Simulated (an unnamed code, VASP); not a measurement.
Two plane-wave programs on ZnH2

File INCAR:

```
SYSTEM = ZnH2
ALGO = Normal
EDIFF = 1E-7
EDIFFG = -0.04
ENCUT = 1230
GGA = PE
GGA_COMPAT = .False.
IBRION = 2
ISIF = 3
ISMEAR = 0
LASPH = .True.
LCHARG = .False.
LREAL = .False.
LWAVE = .False.
NELM = 120
NELMIN = 4
NSW = 90
PREC = Accurate
SIGMA = 0.1
```

File KPOINTS:

```
k-points
0
Gamma
  6 6 6
  0 0 0
```

Contents of POSCAR:

```
ZnH2
1.0
    2.8749536780      0.0000000000      0.0000000000
    0.0000000000      2.8749536780      0.0000000000
    0.0000000000      0.0000000000      3.6148001656
Zn H
1 2
Direct
    0.0000000000      0.0000000000      0.5000000000
    0.0000000000      0.5000000000      0.7509055336
    0.5000000000      0.0000000000      0.2490944664
```

Input for the unnamed code:

```yaml
crystal:
  lattice:
    - [2.874953678, 0.0, 0.0]
    - [0.0, 2.874953678, 0.0]
    - [0.0, 0.0, 3.6148001656]
  atoms:
    - { symbol: Zn, position: [0.0, 0.0, 0.5] }
    - { symbol: H, position: [0.0, 0.5, 0.7509055336] }
    - { symbol: H, position: [0.5, 0.0, 0.2490944664] }
basis:
  ecutwfc: 420
kpoints:
  mp_grid: { grid: [6, 6, 6] }
hamiltonian:
  xc: pbe
scf:
  occupations: { method: gaussian, width: 0.1 }
  lower_state_search: "off"
output:
  forces: true
  stress: true
  eigenvalues: true
relax:
  adjacent_minimum: "off"
  f_tol: 0.04
  max_steps: 70
  cell: { stress_tol: 0.4 }
```

Change from the starting cell: the structure that the rattled cell fell into.

Alike in both runs: task relaxation of cell and atoms; functional PBE; k mesh 6 × 6 × 6; occupations gaussian, width 0.1 eV; no spin polarisation.

```csv
,VASP,unnamed code
version,VASP 6.6.1,unnamed code
potentials or method,"VASP PAW PBE potentials, release 64 (Zn, H_h), cutoff 1230 eV","scalar-relativistic, plane waves, PAW"
valence electrons in the cell,14,14
```

The unnamed code gave:

* gap on the k mesh at the Fermi level, each at its own relaxed structure (eV): 2.82
* relaxed volume (Å³/atom): 12.54
* relaxed length of the cell vector where the two differ most in proportion (Å): 4.684

Q: What did VASP give for the same quantities?

A: gap on the k mesh at the Fermi level, each at its own relaxed structure (eV): 2.66; relaxed volume (Å³/atom): 12.04; relaxed length of the cell vector where the two differ most in proportion (Å): 4.527.

Noted on VASP's run: the volume moved by over 15 %.

Time and hardware:

- unnamed code: 37 s of wall time on 1 thread of an Arm Neoverse N1, started by `dft run input.yaml --threads 1 --pin off --max-ram 2560MiB --backend cpu --events-out ev --progress --plain --runs-dir out`.

Each run was timed once on a host shared with other jobs, which can slow it. The unnamed code's time covers its whole relaxation, of 11 steps. The unnamed code was a development build. These times show the scale of the cost.
